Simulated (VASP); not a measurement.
Wanted: the native input for a VASP 6.6.1 run.

| Property | Result |
| --- | --- |
| Task | single point |
| Functional | PBE |
| Dispersion | D3(BJ) |
| Potentials or basis | VASP PAW PBE potentials, release 64 (S, Mo_sv, H) |
| Cutoff | 450 eV |
| k mesh | 9 × 9 × 1 |
| Occupations | gaussian, width 0.05 eV |
| Spin | collinear spin |
| Starting moments | [0.0, 0.0, 0.0, 0.0, 0.0, 0.0, 0.0, 0.0, 0.0, 0.0, 0.0, 0.0, 1.0] μB |
| Dipole correction | yes |
| Second try | not_converged |
| Further INCAR settings | ALGO = Normal; EDIFF = 1e-06; NBANDS = 68; AMIX = 0.1; BMIX = 0.0001; NELMDL = -8 |

The structure of Mo4HS8 lies in POSCAR:

```
Mo4HS8
1.0
    3.1493511256      0.0000000000      0.0000000000
   -1.5746755628      2.7274180802      0.0000000000
    0.0000000000      0.0000000000     40.2678641426
S Mo H
8 4 1
Direct
    0.3333333333      0.6666666667      0.2110864378
    0.3333333333      0.6666666667      0.2888589590
    0.6666666667      0.3333333333      0.3612155065
    0.6666666667      0.3333333333      0.4389880277
    0.3333333333      0.6666666667      0.5113289256
    0.3333333333      0.6666666667      0.5891300528
    0.6666666667      0.3333333333      0.6619112000
    0.6666666667      0.3333333333      0.7411434853
    0.6666666667      0.3333333333      0.2499726983
    0.3333333333      0.6666666667      0.4001017671
    0.6666666667      0.3333333333      0.5502239609
    0.3333333333      0.6666666667      0.7009936977
    0.6666666667      0.3333333333      0.7763598390
```

One way to write it, as run:

INCAR

```
PREC = Accurate
ENCUT = 450
EDIFF = 1E-6
ISMEAR = 0
SIGMA = 0.05
LREAL = F
LASPH = T
NELM = 300
ALGO = Normal
ISIF = 2
LWAVE = F
LCHARG = F
ISPIN = 2
MAGMOM = 0 0 0 0 0 0 0 0 0 0 0 0 1
LORBIT = 11
LMAXMIX = 4
LDIPOL = T
IDIPOL = 3
DIPOL = 0.5 0.5 0.499
GGA = PE
IVDW = 12
NBANDS = 68
GGA_COMPAT = F
NELMDL = -8
AMIX = 0.1
BMIX = 1E-4
AMIX_MAG = 0.4
BMIX_MAG = 1E-4
KPAR = 4
```

KPOINTS

```
Automatic mesh
0
Gamma
  9 9 1
```

Potentials or basis: VASP PAW PBE potentials, release 64 (S, Mo_sv, H).

Command:

```console
$ cat potpaw_PBE.64/S/POTCAR potpaw_PBE.64/Mo_sv/POTCAR potpaw_PBE.64/H/POTCAR > POTCAR
$ mpirun -np 4 vasp_std > vasp.out
```

Results of the run:

The largest force is 0.074 eV/Å. The net moment is 0.00 μB per cell, the valence electrons inside the program's atomic spheres are S 3.71, 3.69, 3.74 (each value once); Mo 12.48; H 0.54 and the dispersion energy per atom is -0.381 eV.

It took 52 min on 4 MPI ranks on Intel(R) Xeon(R) Platinum 8375C CPU @ 2.90GHz (Ice Lake) (shared host), peak memory 0.75 GiB a rank.
